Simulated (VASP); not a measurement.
# AlCo (Pm-3m) in VASP: settings compared

Aim: see how the results for AlCo move with the level of theory and the settings. Levels: HSE06, PBEsol-based global hybrid with 25 % exact exchange. Tasks: single point.

All numbers are computed with VASP 6.6.1; they aren't measurements. Logs are shortened: lines on timing, memory, paths and dates and some standing lists are left out, and cuts for length are marked.

**1. The cell of the first run**

The structure is cubic, space group Pm-3m (No. 221). Conventional cell: a = 2.875 Å, b = 2.875 Å, c = 2.875 Å, α = 90.00°, β = 90.00°, γ = 90.00°. Co (site symmetry m-3m) has 8 Al at 2.49 Å and 6 Co at 2.87 Å within 3.3 Å. Within 3.3 Å of Al (site symmetry m-3m) lie 8 Co at 2.49 Å and 6 Al at 2.87 Å.

**2. Single point, HSE06, collinear spin, ferromagnetic start**

Input file POSCAR:

```
AlCo
1.0
    2.8746996645      0.0000000000      0.0000000000
    0.0000000000      2.8746996645      0.0000000000
    0.0000000000      0.0000000000      2.8746996645
Co Al
1 1
Direct
    0.5000000000      0.5000000000      0.5000000000
    0.0000000000      0.0000000000      0.0000000000
```

Input file INCAR.step1:

```
SYSTEM = AlCo
ALGO     = Normal         ! electronic algorithm
EDIFF    = 1E-5           ! SCF threshold, eV
ENCUT    = 520            ! plane-wave cutoff, eV
GGA      = PE             ! functional
ISIF     = 2              ! what is computed and relaxed
ISMEAR   = -1             ! smearing method
ISPIN    = 2              ! spin polarisation
LASPH    = .True.         ! aspherical terms in the spheres
LCHARG   = .False.        ! write CHGCAR
LMAXMIX  = 4              ! l up to which the mixer works
LORBIT   = 11             ! projections on sites
LREAL    = .False.        ! projectors in reciprocal space
LWAVE    = .True.         ! write WAVECAR
MAGMOM   = 2 0            ! initial moments
NBANDS   = 17             ! bands
NELM     = 150            ! most SCF steps
PREC     = Accurate       ! precision mode
SIGMA    = 0.05           ! smearing width, eV
```

Input file INCAR.step2:

```
SYSTEM = AlCo
ALGO     = Normal         ! electronic algorithm
EDIFF    = 1E-6           ! SCF threshold, eV
ENCUT    = 520            ! plane-wave cutoff, eV
GGA      = PE             ! functional
HFSCREEN = 0.2079         ! screening, 1/A
ISIF     = 2              ! what is computed and relaxed
ISMEAR   = -1             ! smearing method
ISPIN    = 2              ! spin polarisation
ISTART   = 1            
LASPH    = .True.         ! aspherical terms in the spheres
LCHARG   = .False.        ! write CHGCAR
LHFCALC  = .True.         ! exact exchange
LMAXMIX  = 4              ! l up to which the mixer works
LORBIT   = 11             ! projections on sites
LREAL    = .False.        ! projectors in reciprocal space
LWAVE    = .False.        ! write WAVECAR
MAGMOM   = 2 0            ! initial moments
NBANDS   = 17             ! bands
NELM     = 150            ! most SCF steps
PREC     = Accurate       ! precision mode
PRECFOCK = Normal       
SIGMA    = 0.05           ! smearing width, eV
```

Input file KPOINTS:

```
k-points
0
Gamma
  6 6 6
  0 0 0
```

Potentials or basis: VASP PAW PBE potentials, release 64 (Co, Al).

Launch:

```console
$ cat potpaw_PBE.64/Co/POTCAR potpaw_PBE.64/Al/POTCAR > POTCAR
$ cp INCAR.step1 INCAR
$ mpirun -np 1 vasp_std > vasp.out
$ cp INCAR.step2 INCAR
$ mpirun -np 1 vasp_std > vasp.out
```

OUTCAR:

```text
SYSTEM = AlCo
   EDIFF = 1E-6
   ENCUT = 520
   GGA = PE
   HFSCREEN = 0.2079
   ISIF = 2
   ISMEAR = -1
   ISPIN = 2
   ISTART = 1
   LASPH = .True.
   LHFCALC = .True.
   LORBIT = 11
   LREAL = .False.
   NELM = 150
   PREC = Accurate
   PRECFOCK = Normal

 ion  position               nearest neighbor table
   1  0.500  0.500  0.500-   2 2.49   2 2.49   2 2.49   2 2.49   2 2.49   2 2.49   2 2.49   2 2.49

   2  0.000  0.000  0.000-   1 2.49   1 2.49   1 2.49   1 2.49   1 2.49   1 2.49   1 2.49   1 2.49

  LATTYP: Found a simple cubic cell.
 ALAT       =     2.8746996645

  Lattice vectors:

 A1 = (   2.8746996645,   0.0000000000,   0.0000000000)
 A2 = (   0.0000000000,   2.8746996645,   0.0000000000)
 A3 = (   0.0000000000,   0.0000000000,   2.8746996645)

Analysis of symmetry for initial positions (statically):
=====================================================================
 Subroutine PRICEL returns:
 Original cell was already a primitive cell.

 Routine SETGRP: Setting up the symmetry group for a
 simple cubic supercell.

 Subroutine GETGRP returns: Found 48 space group operations
 (whereof 48 operations were pure point group operations)
 out of a pool of 48 trial point group operations.

The static configuration has the point symmetry O_h .

Analysis of symmetry for dynamics (positions and initial velocities):
=====================================================================
 Subroutine PRICEL returns:
 Original cell was already a primitive cell.

 Routine SETGRP: Setting up the symmetry group for a
 simple cubic supercell.

 Subroutine GETGRP returns: Found 48 space group operations
 (whereof 48 operations were pure point group operations)
 out of a pool of 48 trial point group operations.

The dynamic configuration has the point symmetry O_h .

Analysis of structural, dynamic, and magnetic symmetry:
=====================================================================
 Subroutine PRICEL returns:
 Original cell was already a primitive cell.

 Routine SETGRP: Setting up the symmetry group for a
 simple cubic supercell.

 Subroutine GETGRP returns: Found 48 space group operations
 (whereof 48 operations were pure point group operations)
 out of a pool of 48 trial point group operations.

The overall configuration has the point symmetry O_h .

 Subroutine INISYM returns: Found 48 space group operations
 (whereof 48 operations are pure point group operations),
 and found     1 'primitive' translations

----------------------------------------------------------------------------------------

                                     Primitive cell

  volume of cell :      23.7562

  direct lattice vectors                    reciprocal lattice vectors
     2.874699665  0.000000000  0.000000000     0.347862426  0.000000000  0.000000000
     0.000000000  2.874699665  0.000000000     0.000000000  0.347862426  0.000000000
     0.000000000  0.000000000  2.874699665     0.000000000  0.000000000  0.347862426

  length of vectors
     2.874699665  2.874699665  2.874699665     0.347862426  0.347862426  0.347862426

  position of ions in fractional coordinates (direct lattice)
     0.500000000  0.500000000  0.500000000
     0.000000000  0.000000000  0.000000000

  ion indices of the primitive-cell ions
   primitive index   ion index
                 1           1
                 2           2

----------------------------------------------------------------------------------------

 KPOINTS: k-points

Automatic generation of k-mesh.
 Grid dimensions read from file:
 generate k-points for:    6    6    6

 Generating k-lattice:

  Cartesian coordinates                     Fractional coordinates (reciprocal lattice)
     0.057977071  0.000000000  0.000000000     0.166666667  0.000000000  0.000000000
     0.000000000  0.057977071  0.000000000     0.000000000  0.166666667  0.000000000
     0.000000000  0.000000000  0.057977071     0.000000000  0.000000000  0.166666667

  Length of vectors
     0.057977071  0.057977071  0.057977071

  Shift w.r.t. Gamma in fractional coordinates (k-lattice)
     0.000000000  0.000000000  0.000000000

 Subroutine IBZKPT returns following result:
 ===========================================

 Found     20 irreducible k-points:

 Following reciprocal coordinates:
            Coordinates               Weight
  0.000000  0.000000  0.000000      1.000000
  0.166667  0.000000  0.000000      6.000000
  0.333333  0.000000  0.000000      6.000000
  0.500000  0.000000  0.000000      3.000000
  0.166667  0.166667  0.000000     12.000000
  0.333333  0.166667  0.000000     24.000000
[... 12 lines left out ...]
  0.500000  0.500000  0.333333      6.000000
  0.500000  0.500000  0.500000      1.000000
   k-points           NKPTS =     20   k-points in BZ     NKDIM =    216   number of bands    NBANDS=     17
   number of dos      NEDOS =    301   number of ions     NIONS =      2
   total plane-waves  NPLWV =  13824
   dimension x,y,z NGX =    24 NGY =   24 NGZ =   24
   dimension x,y,z NGXF=    48 NGYF=   48 NGZF=   48
   ions per type =               1   1
   NGX,Y,Z   is equivalent  to a cutoff of  13.88, 13.88, 13.88 a.u.
   NGXF,Y,Z  is equivalent  to a cutoff of  27.76, 27.76, 27.76 a.u.
 SYSTEM =  AlCo
   PREC   = accura    normal or accurate (medium, high low for compatibility)
   ISTART =      1    job   : 0-new  1-cont  2-samecut
   ICHARG =      0    charge: 1-file 2-atom 10-const
   ISPIN  =      2    spin polarized calculation?
   LNONCOLLINEAR =      F non collinear calculations
   LSORBIT =      F    spin-orbit coupling
   LASPH  =      T    aspherical Exc in radial PAW
   ENCUT  =  520.0 eV  38.22 Ry    6.18 a.u.   5.35  5.35  5.35*2*pi/ulx,y,z
   NELM   =    150;   NELMIN=  2; NELMDL=  0     # of ELM steps
   EDIFF  = 0.1E-05   stopping-criterion for ELM
   LREAL  =      F    real-space projection
   EDIFFG = 0.1E-04   stopping-criterion for IOM
   NSW    =      0    number of steps for IOM
   IBRION =     -1    ionic relax: 0-MD 1-quasi-New 2-CG
   NFREE  =      0    steps in history (QN), initial steepest desc. (CG)
   ISIF   =      2    stress and relaxation
   ISYM   =      3    0-nonsym 1-usesym 2-fastsym
   POTIM  = 0.5000    time-step for ionic-motion
   TEBEG  =    0.0;   TEEND  =   0.0 temperature during run
   PSTRESS=    0.0 pullay stress
   NELECT =      12.0000    total number of electrons
   NUPDOWN=      -1.0000    fix difference up-down
   EMIN   =  10.00;   EMAX   =-10.00  energy-range for DOS
   EFERMI =   0.00;   METHOD = LEGACY
   ISMEAR =    -1;   SIGMA  =   0.05  broadening in eV -4-tet -1-fermi 0-gaus
   EFERMI_NEDOS =   21; number of points for ismear=-14 and -15
   IALGO  =     38    algorithm
   IMIX   =      1    mixing-type and parameters
     AMIX     =   0.40;   BMIX     =  1.00
     AMIX_MAG =   1.60;   BMIX_MAG =  1.00
  volume/ion in A,a.u.               =      11.88        80.16
  Fermi-wavevector in a.u.,A,eV,Ry     =   1.303795  2.463816 23.128304  1.699882
  Thomas-Fermi vector in A             =   2.434774
   LORBIT       =     11    0 simple, 1 ext, 2 COOP (PROOUT), +10 PAW based schemes
   GGA     = PE    functional components
   LHFCALC =     T    Hartree Fock is set to
   PRECFOCK=normal    Normal, Fast or Accurate (Low or Medium for compatibility)
   ENCUT4O =  -1.0   cutoff for four orbital integrals eV
   NKREDX  =     1    reduce k-point grid by
   NKREDY  =     1    reduce k-point grid by
   NKREDZ  =     1    reduce k-point grid by
   AEXX    =    0.2500 exact exchange contribution
   HFSCREEN=    0.2079 screening length (either q_TF or 0.3 A-1)
   HFSCREENC=   0.2079 screening length for correlation (either q_TF or 0.3 A-1)
   ENCUTFOCK=  -1.0 apply spherical cutoff to Coloumb kernel
   IVDW    =     0    specifies the selected vdW correction
   LEPSILON=     F    determine dielectric tensor
   LRPA    =     F    only Hartree local field effects (RPA)
 spin polarized calculation
  energy-cutoff  :      520.00
  volume of cell :       23.76
 maximum number of plane-waves:       656
 NGX is ok and might be reduce to    24

 number of electron      12.0000000 magnetization       0.4980326

 Free energy of the ion-electron system (eV)
  ---------------------------------------------------
  ext. energy  EPLUGINS =         0.00000000
  ---------------------------------------------------
  free energy    TOTEN  =       -14.21163576 eV

  energy without entropy =      -14.20827808  energy(sigma->0) =      -14.20995692

 E-fermi :   9.7964     XC(G=0):  -9.8981

 val. band max:        9.2806466176   @ k =   0.5000   0.3333   0.1667
 cond. band min:       9.8067588379   @ k =   0.3333   0.3333   0.3333
 fundamental gap:      0.5261122203
 Fermi energy:         9.7963615406

 spin component 1

 k-point     1 :       0.0000    0.0000    0.0000
  band No.  band energies     occupation
      1      -2.0133      1.00000
      2       5.4974      1.00000
      3       5.4975      1.00000
      4       7.8676      1.00000
      5       7.8676      1.00000
      6       7.8676      1.00000
[... 9 lines left out ...]
     16      34.8610      0.00000
     17      34.8610      0.00000
[... 361 lines left out ...]
 k-point    20 :       0.5000    0.5000    0.5000
  band No.  band energies     occupation
      1       4.9486      1.00000
      2       4.9486      1.00000
      3       4.9486      1.00000
      4       8.1807      1.00000
      5       8.1807      1.00000
      6      13.0752      0.00000
[... 9 lines left out ...]
     16      43.4026      0.00000
     17      43.4026      0.00000
 Fermi energy:         9.7963615406

 spin component 2

 k-point     1 :       0.0000    0.0000    0.0000
  band No.  band energies     occupation
      1      -2.4062      1.00000
      2       7.7680      1.00000
      3       7.7682      1.00000
      4       8.4904      1.00000
      5       8.4904      1.00000
      6       8.4906      1.00000
[... 9 lines left out ...]
     16      34.5019      0.00000
     17      34.5019      0.00000
[... 361 lines left out ...]
 k-point    20 :       0.5000    0.5000    0.5000
  band No.  band energies     occupation
      1       5.1296      1.00000
      2       5.1296      1.00000
      3       5.1297      1.00000
      4      12.1953      0.00000
      5      12.1955      0.00000
      6      12.6785      0.00000
[... 9 lines left out ...]
     16      43.2705      0.00000
     17      43.2705      0.00000

------------------------ aborting loop because EDIFF is reached ----------------------------------------

  FORCE on cell =-STRESS in cart. coord.  units (eV):
  Direction    XX          YY          ZZ          XY          YZ          ZX
  --------------------------------------------------------------------------------------
  -------------------------------------------------------------------------------------
  Total       -0.9809491     -0.9809491     -0.9809491     -0.0000000      0.0000000     -0.0000000
  in kB      -66.1575831    -66.1575831    -66.1575831     -0.0000000      0.0000000     -0.0000000
  external PRESSURE =     -66.1575831 kB  Pullay stress =       0.0000000 kB

 VOLUME and BASIS-vectors are now :
 -----------------------------------------------------------------------------
  energy-cutoff  :      520.00
  volume of cell :       23.76
      direct lattice vectors                 reciprocal lattice vectors
     2.874699665  0.000000000  0.000000000     0.347862426  0.000000000  0.000000000
     0.000000000  2.874699665  0.000000000     0.000000000  0.347862426  0.000000000
     0.000000000  0.000000000  2.874699665     0.000000000  0.000000000  0.347862426

 POSITION                                       TOTAL-FORCE (eV/Angst)
 -----------------------------------------------------------------------------------
      1.43735      1.43735      1.43735         0.000000      0.000000      0.000000
      0.00000      0.00000      0.00000         0.000000      0.000000      0.000000
 -----------------------------------------------------------------------------------
    total drift:                               -0.000037     -0.000038     -0.000038

  FREE ENERGIE OF THE ION-ELECTRON SYSTEM (eV)
  ---------------------------------------------------
  free  energy   TOTEN  =       -14.2116357552 eV

  energy  without entropy=      -14.2082780829  energy(sigma->0) =      -14.20995692

 total charge

# of ion       s       p       d       tot
------------------------------------------
    1        0.425   0.485   7.563   8.473
    2        0.444   0.428   0.000   0.872
--------------------------------------------------
tot          0.869   0.913   7.563   9.345

 magnetization (x)

# of ion       s       p       d       tot
------------------------------------------
    1       -0.013  -0.055   0.823   0.755
    2       -0.010  -0.039   0.000  -0.049
--------------------------------------------------
tot         -0.024  -0.094   0.823   0.706
```

Wall time 2.1 h (1 thread of Oxide Virtual Turin-like, shared host); peak memory 0.24 GiB.

Results:

```yaml
Free_energy: -14.2116 eV
Pressure: -6.6 GPa
Net_moment: 0.50 μB per cell
Site_moments: Co +0.76; Al -0.05 μB
Valence_electrons_inside_the_program's_atomic_spheres: Co 8.47; Al 0.87
```

Levels at points of the mesh, in eV from the Fermi level:
Spin up:
| k point | band 3 | band 4 | band 5 | band 6 | band 7 | band 8 | band 9 | band 10 |
| --- | --- | --- | --- | --- | --- | --- | --- | --- |
| (0.00, 0.00, 0.00) | -4.30 | -1.93 | -1.93 | -1.93 | 7.03 | 7.03 | 7.03 | 9.81 |
| (0.50, 0.00, 0.00) | -3.81 | -2.78 | -2.78 | -1.83 | -0.77 | 9.67 | 11.96 | 11.96 |
| (0.50, 0.50, 0.00) | -2.57 | -2.57 | -2.50 | -2.50 | -1.63 | 2.87 | 3.75 | 13.95 |
| (0.50, 0.50, 0.50) | -4.85 | -1.62 | -1.62 | 3.28 | 3.28 | 3.28 | 4.92 | 5.97 |
Spin down:
| k point | band 2 | band 3 | band 4 | band 5 | band 6 | band 7 | band 8 | band 9 | band 10 | band 11 |
| --- | --- | --- | --- | --- | --- | --- | --- | --- | --- | --- |
| (0.00, 0.00, 0.00) | -2.03 | -2.03 | -1.31 | -1.31 | -1.31 | 6.69 | 6.69 | 6.69 | 10.44 | 10.44 |
| (0.50, 0.00, 0.00) | -7.18 | -2.27 | -2.27 | -1.19 | -1.15 | 2.69 | 9.25 | 11.69 | 11.69 | 12.66 |
| (0.50, 0.50, 0.00) | -2.98 | -2.98 | -2.47 | -2.02 | -2.02 | 2.36 | 4.03 | 4.34 | 13.65 | 16.86 |
| (0.50, 0.50, 0.50) | -4.67 | -4.67 | 2.40 | 2.40 | 2.88 | 2.88 | 2.88 | 4.63 | 6.05 | 6.05 |

Caveat: the k points lie up to 0.36 Å⁻¹ apart; the PAW data sets were made with another functional, which shifts forces and pressure a little.

(Continued in part 2 of 2.)
